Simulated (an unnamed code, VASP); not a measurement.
SnSe2 in VASP and in the unnamed code

```
CELL_PARAMETERS angstrom
3.74824 0.00000 0.00000
-1.87412 3.24607 0.00000
0.00000 0.00000 32.00000
ATOMIC_POSITIONS crystal
Sn 0.00000 0.00000 0.50000
Se 0.33333 0.66667 0.55002
Se 0.66667 0.33333 0.44998
```

Change from the starting cell: biaxial strain -0.020, atoms relaxed.

Alike in both runs: task relaxation of the atoms; functional PBE; dispersion D3(BJ); k mesh 9 × 9 × 1; occupations gaussian, width 0.02 eV; no spin polarisation.

|  | VASP | unnamed code |
| --- | --- | --- |
| version | VASP 6.6.1 | unnamed code |
| potentials or method | VASP PAW PBE potentials, release 64 (Sn_d, Se), cutoff 450 eV | scalar-relativistic, plane waves, PAW |
| valence electrons in the cell | 26 | 46 |

The unnamed code gave:

- gap on the k mesh at the Fermi level, each at its own relaxed structure (eV): 0.73

**Question.** Estimate VASP's values.

**Answer.** gap on the k mesh at the Fermi level, each at its own relaxed structure (eV): 0.72.

VASP's potentials hold 26 valence electrons a cell and the unnamed code's 46, so a difference there can come from the potentials and not from the codes. The unnamed code's warnings: stress scf threshold loose.
